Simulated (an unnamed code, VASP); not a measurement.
## KCl: VASP beside the unnamed code

POSCAR

```
KCl
1.0
    4.3400777506      0.0000000000      0.0000000000
   -2.1700388753      3.7586175864      0.0000000000
    0.0000000000      0.0000000000      7.6359720758
K Cl
2 2
Direct
    0.0000000000      0.0000000000      0.0000000000
    0.0000000000      0.0000000000      0.5000000000
    0.3333333333      0.6666666667      0.2500000000
    0.6666666667      0.3333333333      0.7500000000
```

The input INCAR.step1:

```
SYSTEM = KCl
PREC = Accurate ; ENCUT = 520
ISMEAR = 0 ; SIGMA = 0.01
LREAL = .FALSE. ; LASPH = .TRUE.
NELM = 80 ; NBANDS = 24
GGA = PE ; ALGO = Normal
EDIFF = 1E-4 ; LWAVE = .TRUE.
LCHARG = .FALSE.
```

File INCAR.step2:

```
SYSTEM = KCl
PREC = Accurate ; ENCUT = 520
EDIFF = 1E-7 ; ISMEAR = 0
SIGMA = 0.01 ; LREAL = .FALSE.
LASPH = .TRUE. ; NELM = 80
ALGO = Normal ; ISIF = 2
LWAVE = .FALSE. ; LCHARG = .TRUE.
METAGGA = R2SCAN ; LMIXTAU = .TRUE.
LELF = .TRUE. ; LVHAR = .TRUE.
NBANDS = 24 ; ISTART = 1
```

The input KPOINTS:

```
Automatic mesh
0
G
  12 12 4
  0 0 0
```

Input for the unnamed code:

```yaml
crystal:
  lattice:
    - [4.3400777506, 0.0, 0.0]
    - [-2.1700388753, 3.7586175864, 0.0]
    - [0.0, 0.0, 7.6359720758]
  atoms:
    - { symbol: K, position: [0.0, 0.0, 0.0] }
    - { symbol: K, position: [0.0, 0.0, 0.5] }
    - { symbol: Cl, position: [0.3333333333, 0.6666666667, 0.25] }
    - { symbol: Cl, position: [0.6666666667, 0.3333333333, 0.75] }
kpoints:
  mp_grid: { grid: [12, 12, 4] }
  band_path:
    path:
      - [0.0, 0.0, 0.0]
      - [0.5, 0.0, 0.0]
      - [0.3333333333, 0.3333333333, 0.0]
      - [0.0, 0.0, 0.5]
      - [0.5, 0.0, 0.5]
      - [0.3333333333, 0.3333333333, 0.5]
    npoints: 1
hamiltonian:
  xc: r2scan
scf:
  occupations: { method: fixed }
  n_extra_bands: 5
output:
  forces: true
  stress: true
  eigenvalues: true
  write_density: true
  write_potential: true
  elf: true
  volumetric_format: npy
```

Alike in both runs: task single point; functional r2SCAN; k mesh 12 × 12 × 4; no spin polarisation.

```csv
,VASP,unnamed code
version,VASP 6.6.1,unnamed code
potentials or method,"VASP PAW PBE potentials, release 64 (K_sv, Cl)","plane waves, PAW"
plane-wave cutoff (eV),520,500
occupations,"gaussian, width 0.01 eV",fixed
valence electrons in the cell,32,32
```

|  | VASP | unnamed code | unnamed code less VASP |
| --- | --- | --- | --- |
| gap on the k mesh at the Fermi level (eV) | 5.77 | 5.76 | -0.004 |
| pressure (GPa) | 0.0 | 0.0 | +0.03 |

VASP's potentials were made for PBE, not for r2SCAN.

How long it took:

- unnamed code: 34 s of wall time on 2 threads of an Intel Xeon at 2.5 GHz (Skylake/Cascade Lake), started by `dft run input.yaml --threads 2 --pin off --max-ram 2211MiB --backend cpu --events-out ev --progress --plain --runs-dir out`.

Each run was timed once on a host shared with other jobs, which can slow it. A time includes anything else that the run computed. The unnamed code was a development build. These times show the scale of the cost.
